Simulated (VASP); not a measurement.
InSi27C26 (a cell with a defect): relaxation of the atoms with PBE

The system is InSi27C26 (a cell with a defect).

```
Si In C
1.0
     0.00000    6.53700    6.53700
     6.53700    0.00000    6.53700
     6.53700    6.53700    0.00000
Si In C
27 1 26
Direct
  0.00000 0.00000 0.00000
  0.00000 0.00000 0.33333
  0.00000 0.00000 0.66667
  0.00000 0.33333 0.00000
  0.00000 0.33333 0.33333
  0.00000 0.33333 0.66667
  0.00000 0.66667 0.00000
  0.00000 0.66667 0.33333
  0.00000 0.66667 0.66667
  0.33333 0.00000 0.00000
  0.33333 0.00000 0.33333
  0.33333 0.00000 0.66667
  0.33333 0.33333 0.00000
  0.33333 0.33333 0.33333
  0.33333 0.33333 0.66667
  0.33333 0.66667 0.00000
  0.33333 0.66667 0.33333
  0.33333 0.66667 0.66667
  0.66667 0.00000 0.00000
  0.66667 0.00000 0.33333
  0.66667 0.00000 0.66667
  0.66667 0.33333 0.00000
  0.66667 0.33333 0.33333
  0.66667 0.33333 0.66667
  0.66667 0.66667 0.00000
  0.66667 0.66667 0.33333
  0.66667 0.66667 0.66667
  0.08333 0.08333 0.08333
  0.08333 0.08333 0.41667
  0.08333 0.08333 0.75000
  0.08333 0.41667 0.08333
  0.08333 0.41667 0.41667
  0.08333 0.41667 0.75000
  0.08333 0.75000 0.08333
  0.08333 0.75000 0.41667
  0.08333 0.75000 0.75000
  0.41667 0.08333 0.08333
  0.41667 0.08333 0.41667
  0.41667 0.08333 0.75000
  0.41667 0.41667 0.08333
  0.41667 0.41667 0.41667
  0.41667 0.41667 0.75000
  0.41667 0.75000 0.08333
  0.41667 0.75000 0.41667
  0.41667 0.75000 0.75000
  0.75000 0.08333 0.08333
  0.75000 0.08333 0.41667
  0.75000 0.08333 0.75000
  0.75000 0.41667 0.08333
  0.75000 0.41667 0.41667
  0.75000 0.41667 0.75000
  0.75000 0.75000 0.08333
  0.75000 0.75000 0.41667
  0.75000 0.75000 0.75000
```

```yaml
Program: VASP 6.6.1
Task: relaxation of the atoms
Functional: PBE
Potentials_or_basis: VASP PAW PBE potentials, release 64 (Si, In_d, C)
Cutoff: 520 eV
k_mesh: 3 × 3 × 3
Occupations: fermi-dirac, width 0.01 eV
Spin: no spin polarisation
Dipole_correction: no
Charge: -1
Further_INCAR_settings: LREAL = Auto; ALGO = Normal; EDIFF = 1e-06; IBRION = 2; EDIFFG = -0.03; NSW = 60; NELECT = 226.0
```

```json
{
  "Energy gained by relaxing": "188.3 meV/atom",
  "Ionic steps": "9",
  "Largest force after relaxing": "0.027 eV/Å"
}
```

Forces in eV/Å, atoms in the order of the input:
```
Si  -0.005 -0.005 -0.005
Si   0.005  0.005 -0.005
Si   0.000  0.000  0.027
Si   0.005 -0.005  0.005
Si  -0.008  0.005  0.005
Si  -0.005  0.008  0.005
Si   0.000  0.027  0.000
Si  -0.005  0.005  0.008
Si  -0.027  0.000  0.000
Si  -0.005  0.005  0.005
Si   0.005 -0.008  0.005
Si   0.008 -0.005  0.005
Si   0.005  0.005 -0.008
Si   0.000  0.000  0.000
Si  -0.005 -0.005 -0.008
Si   0.008  0.005 -0.005
Si  -0.005 -0.008 -0.005
Si   0.000  0.000  0.000
Si   0.027  0.000  0.000
Si   0.005 -0.005  0.008
Si   0.000 -0.027  0.000
Si   0.005  0.008 -0.005
Si  -0.008 -0.005 -0.005
Si   0.000  0.000  0.000
Si   0.000  0.000 -0.027
Si   0.000  0.000  0.000
Si   0.000  0.000  0.000
In   0.000  0.000  0.000
C    0.009  0.009 -0.023
C   -0.009 -0.009 -0.023
C    0.009 -0.023  0.009
C    0.000  0.000  0.000
C    0.023 -0.009  0.009
C   -0.009 -0.023 -0.009
C    0.023  0.009 -0.009
C   -0.010  0.010  0.010
C   -0.023  0.009  0.009
C    0.000  0.000  0.000
C   -0.009  0.023  0.009
C    0.000  0.000  0.000
C    0.000  0.000  0.000
C    0.000  0.000  0.012
C   -0.009  0.009  0.023
C    0.000  0.012  0.000
C   -0.012  0.000  0.000
C   -0.023 -0.009 -0.009
C    0.009  0.023 -0.009
C    0.010 -0.010  0.010
C    0.009 -0.009  0.023
C    0.012  0.000  0.000
C    0.000 -0.012  0.000
C    0.010  0.010 -0.010
C    0.000  0.000 -0.012
C   -0.010 -0.010 -0.010
```

Step by step:
| step | energy change (eV) | largest force (eV/Å) | pressure (GPa) |
| --- | --- | --- | --- |
| 1 | 0.0000 | 16.2668 | 21.77 |
| 2 | -7.2339 | 2.3054 | 14.61 |
| 3 | -9.6824 | 1.5149 | 15.44 |
| 4 | -9.6838 | 1.5108 | 15.50 |
| 5 | -10.0819 | 0.5550 | 15.32 |
| 6 | -10.1324 | 0.3772 | 15.31 |
| 7 | -10.1647 | 0.1594 | 15.31 |
| 8 | -10.1675 | 0.0927 | 15.31 |
| 9 | -10.1689 | 0.0270 | 15.28 |

Final structure:
```xyz
54
Lattice="0.0000 6.5370 6.5370 6.5370 0.0000 6.5370 6.5370 6.5370 0.0000" Properties=species:S:1:pos:R:3 pbc="T T T"
Si   12.8481   12.8481   12.8481
Si    8.9419    8.9419   12.8481
Si    4.3580    4.3580    0.0020
Si    8.9419   12.8481    8.9419
Si    4.3608    2.1808    2.1808
Si    6.5352    4.3552    2.1808
Si    4.3580    0.0020    4.3580
Si    6.5352    2.1808    4.3552
Si    8.7140    4.3580    4.3580
Si   12.8481    8.9419    8.9419
Si    2.1808    4.3608    2.1808
Si    4.3552    6.5352    2.1808
Si    2.1808    2.1808    4.3608
Si    4.3580    4.3580    4.3580
Si    6.5352    6.5352    4.3608
Si    4.3552    2.1808    6.5352
Si    6.5352    4.3608    6.5352
Si    8.7173    6.5357    6.5357
Si    0.0020    4.3580    4.3580
Si    2.1808    6.5352    4.3552
Si    4.3580    8.7140    4.3580
Si    2.1808    4.3552    6.5352
Si    4.3608    6.5352    6.5352
Si    6.5357    8.7173    6.5357
Si    4.3580    4.3580    8.7140
Si    6.5357    6.5357    8.7173
Si    8.7173    8.7173    8.7173
In    1.0895    1.0895    1.0895
C     3.3185    3.3185    1.1081
C     5.3975    5.3975    1.1081
C     3.3185    1.1081    3.3185
C     5.4475    3.2685    3.2685
C     7.6079    5.3975    3.3185
C     5.3975    1.1081    5.3975
C     7.6079    3.3185    5.3975
C     9.8039    5.4491    5.4491
C     1.1081    3.3185    3.3185
C     3.2685    5.4475    3.2685
C     5.3975    7.6079    3.3185
C     3.2685    3.2685    5.4475
C     5.4475    5.4475    5.4475
C     7.6265    7.6265    5.4456
C     5.3975    3.3185    7.6079
C     7.6265    5.4456    7.6265
C     9.8074    7.6265    7.6265
C     1.1081    5.3975    5.3975
C     3.3185    7.6079    5.3975
C     5.4491    9.8039    5.4491
C     3.3185    5.3975    7.6079
C     5.4456    7.6265    7.6265
C     7.6265    9.8074    7.6265
C     5.4491    5.4491    9.8039
C     7.6265    7.6265    9.8074
C     9.8039    9.8039    9.8039
```

Levels at points of the mesh, in eV from the Fermi level:
```tsv
k point	band 110	band 111	band 112	band 113	band 114	band 115	band 116	band 117
(0.00, 0.00, 0.00)	-2.06	0.10	0.10	0.10	0.64	0.74	0.74	0.74
```

It took 11 min on 1 × NVIDIA H100 80GB with 1 thread of Intel(R) Xeon(R) Platinum 8481C CPU @ 2.70GHz (Sapphire Rapids) (shared host), peak memory 1.6 GiB.

Caveat: the cell carries a net charge on a neutralising background, which shifts energy and pressure; the cell is charged against a uniform background, so pressure and absolute levels hang on convention; spin-orbit coupling is left out, which moves the levels of the heavy elements.
